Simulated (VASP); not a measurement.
ZnS:

```
Zn S
1.0
     0.00000    2.68500    2.68500
     2.68500    0.00000    2.68500
     2.68500    2.68500    0.00000
Zn S
1 1
Direct
  0.00000 0.00000 0.00000
  0.25000 0.25000 0.25000
```

```yaml
Program: VASP 6.6.1
Task: relaxation of cell and atoms
Functional: LDA
Potentials_or_basis: VASP PAW LDA potentials, release 64 (Zn, S)
Cutoff: 500 eV
k_mesh: 10 × 10 × 10
Occupations: gaussian, width 0.02 eV
Spin: no spin polarisation
```

At the start: pressure -3.0 GPa; volume 19.36 Å³/atom.

**Question.** How do energy, volume and symmetry change on relaxing?

**Answer.** Over 3 steps the energy falls by 7.2 meV/atom and the volume is 18.63 Å³/atom (-3.8 %); space group F-43m (No. 216, to 0.1 Å) before and after.

The path:
```tsv
step	energy change (eV)	largest force (eV/Å)	pressure (GPa)	volume (Å³)
1	0.0000	0.0000	-3.01	38.71
2	-0.0121	0.0000	1.31	36.71
3	-0.0143	0.0000	0.01	37.25
```

Final structure:
```
Zn S
1.0
     0.00000    2.65080    2.65080
     2.65080    0.00000    2.65080
     2.65080    2.65080    0.00000
Zn S
1 1
Direct
  0.00000 0.00000 0.00000
  0.25000 0.25000 0.25000
```

The LDA cell relaxation behind this (2 atoms in its input) took 31 s of wall time on one MPI rank of Intel Xeon 8481C. Command: `mpirun -np 1 vasp_std > vasp.out`. The host was shared with other jobs.
